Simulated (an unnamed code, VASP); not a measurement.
**Ag: VASP beside the unnamed code**

```
Ag
1.0
    -1.67512    1.67512    1.67512
     1.67512   -1.67512    1.67512
     1.67512    1.67512   -1.67512
Ag
1
Cartesian
  0.0000 0.0000 0.0000
```

Change from the starting cell: strain +0.025 along x and y, +0.025 along z, atoms carried along.

Alike in both runs: task single point; functional r2SCAN; k mesh 26 × 26 × 26; occupations gaussian, width 0.15 eV; no spin polarisation.

```csv
,VASP,unnamed code
version,VASP 6.6.1,unnamed code
potentials or method,"VASP PAW PBE potentials, release 64 (Ag)","scalar-relativistic, plane waves, PAW"
plane-wave cutoff (eV),520,500
valence electrons in the cell,11,19
```

```tsv
	VASP	unnamed code	unnamed code less VASP
gap on the k mesh at the Fermi level (eV)	none	none	-
pressure (GPa)	-6.1	-6.1	-0.05
```

VASP's potentials were made for PBE, not for r2SCAN. A gap of «none» marks a metal or a gap that the smearing closes. VASP's potentials hold 11 valence electrons a cell and the unnamed code's 19, so a difference there can come from the potentials and not from the codes.

Time and hardware:

- unnamed code: 5.4 s of wall time on 2 threads of a virtual AMD Turin (Zen 5), started by `dft run input.yaml --threads 2 --pin off --max-ram 5120MiB --backend cpu --events-out ev --progress --plain --runs-dir out`.

Each time is that of a single run on a shared host, so it is rough. A run may also have computed things that aren't shown. The unnamed code was a development build. These times show the scale of the cost.
